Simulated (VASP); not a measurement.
Write the native input for VASP 6.6.1 that does the following.

```
Task                   : relaxation of cell and atoms
Functional             : PBE
Potentials or basis    : VASP PAW PBE potentials, release 64 (B, Cl)
Cutoff                 : 500 eV
k mesh                 : 6 × 6 × 4
Occupations            : gaussian, width 0.1 eV
Spin                   : no spin polarisation
Dipole correction      : no
Further INCAR settings : ALGO = Normal; EDIFF = 1e-07; IBRION = 2; EDIFFG = -0.04; NSW = 90; ISIF = 3
```

The structure of B2Cl3 lies in POSCAR:

```
B2Cl3
1.0
    4.0367247583      0.0000000000      0.0000000000
   -2.0183623791      3.4959061887      0.0000000000
    0.0000000000      0.0000000000      6.2804880122
B Cl
2 3
Direct
    0.3333333333      0.6666666667      0.2450000000
    0.6666666667      0.3333333333      0.7550000000
    0.0000000000      0.0000000000      0.0000000000
    0.3333333333      0.6666666667      0.6450000000
    0.6666666667      0.3333333333      0.3550000000
```

One way to write it, as run:

INCAR

```
PREC     = Accurate       # precision mode
ENCUT    = 500            # plane-wave cutoff, eV
EDIFF    = 1E-7           # SCF threshold, eV
ISMEAR   = 0              # smearing method
SIGMA    = 0.1            # smearing width, eV
LREAL    = F              # projectors in reciprocal space
LASPH    = T              # aspherical terms in the spheres
NELM     = 120            # most SCF steps
ALGO     = Normal         # electronic algorithm
ISIF     = 3              # what is computed and relaxed
LWAVE    = F              # write WAVECAR
LCHARG   = F              # write CHGCAR
GGA      = PE             # functional
IBRION   = 2              # ionic algorithm
NSW      = 90             # ionic steps
EDIFFG   = -0.04          # ionic threshold
GGA_COMPAT= F            
NELMIN   = 4
```

KPOINTS

```
Automatic mesh
0
Gamma
  6 6 4
```

Potentials or basis: VASP PAW PBE potentials, release 64 (B, Cl).

Command:

```bash
$ cat potpaw_PBE.64/B/POTCAR potpaw_PBE.64/Cl/POTCAR > POTCAR
$ mpirun -np 1 vasp_std > vasp.out
```

It gave:

- Relaxed volume: 17.18 Å³/atom
- Relaxed cell: a = 3.393 Å, b = 3.393 Å, c = 8.615 Å, α = 90.00°, β = 90.00°, γ = 120.00°
- Space group after relaxing (to 0.1 Å): P-3m1 (No. 164)
- Energy gained by relaxing: 304.1 meV/atom
- Ionic steps: 18
- Pressure after relaxing: 0.0 GPa
- Largest force after relaxing: 0.033 eV/Å
- Band gap on the k mesh: zero (an odd number of electrons rules out a gap without spin polarisation)

Caveat: a cell axis changed by over 15 % at a fixed basis, so the end point is rough; this functional lacks dispersion, which binds layers or chains, so the pressure and a relaxed spacing across them are unreliable; an odd number of electrons without spin polarisation forces a metal; a magnetic or distorted state may lie lower.

It took 7.1 min on 1 thread of Intel(R) Xeon(R) Processor (Emerald Rapids) (shared host), peak memory 0.21 GiB.
